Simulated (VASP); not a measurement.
Set up this calculation in VASP 6.6.1, as the native input.

* Task: single point
* Functional: PBE
* Potentials or basis: VASP PAW PBE potentials, release 64 (V_sv, N)
* Cutoff: 600 eV
* k mesh: 6 × 6 × 6
* Occupations: fermi-dirac, width 0.0861733 eV
* Spin: collinear spin, ferromagnetic start
* Starting moments: [0.3, 0.0] μB
* Dipole correction: no
* Further INCAR settings: ALGO = Normal; EDIFF = 1e-06; NBANDS = 20

The structure of VN lies in POSCAR:

```
VN
1.0
    0.0000000000      2.0624650000      2.0624650000
    2.0624650000      0.0000000000      2.0624650000
    2.0624650000      2.0624650000      0.0000000000
V N
1 1
Direct
    0.0000000000      0.0000000000      0.0000000000
    0.5000000000      0.5000000000      0.5000000000
```

These files were run (other wordings do the same):

INCAR

```
SYSTEM = VN
PREC = Accurate ; ENCUT = 600
EDIFF = 1E-6 ; ISMEAR = -1
SIGMA = 0.08617333262145177 ; LREAL = .FALSE.
LASPH = .TRUE. ; NELM = 200
ALGO = Normal ; ISIF = 2
LWAVE = .FALSE. ; LCHARG = .FALSE.
ISPIN = 2 ; MAGMOM = 0.3 0
LORBIT = 11 ; LMAXMIX = 4
GGA = PE ; NBANDS = 20
GGA_COMPAT = .FALSE.
```

KPOINTS

```
Automatic mesh
0
G
  6 6 6
  0 0 0
```

Potentials or basis: VASP PAW PBE potentials, release 64 (V_sv, N).

Run with:

```bash
$ cat potpaw_PBE.64/V_sv/POTCAR potpaw_PBE.64/N/POTCAR > POTCAR
$ mpirun -np 1 vasp_std > vasp.out
```

It gave:

```yaml
Pressure: 0.2 GPa
Net_moment: 0.35 μB per cell
Site_moments: V +0.34; N -0.01 μB
Valence_electrons_inside_the_program's_atomic_spheres: V 11.66; N 3.75
```

Caveat: the k points lie up to 0.44 Å⁻¹ apart; a moment this small can come from the mesh or the smearing.

It took 19 s on 1 thread of Intel Xeon 8259CL (shared host), peak memory 0.15 GiB.
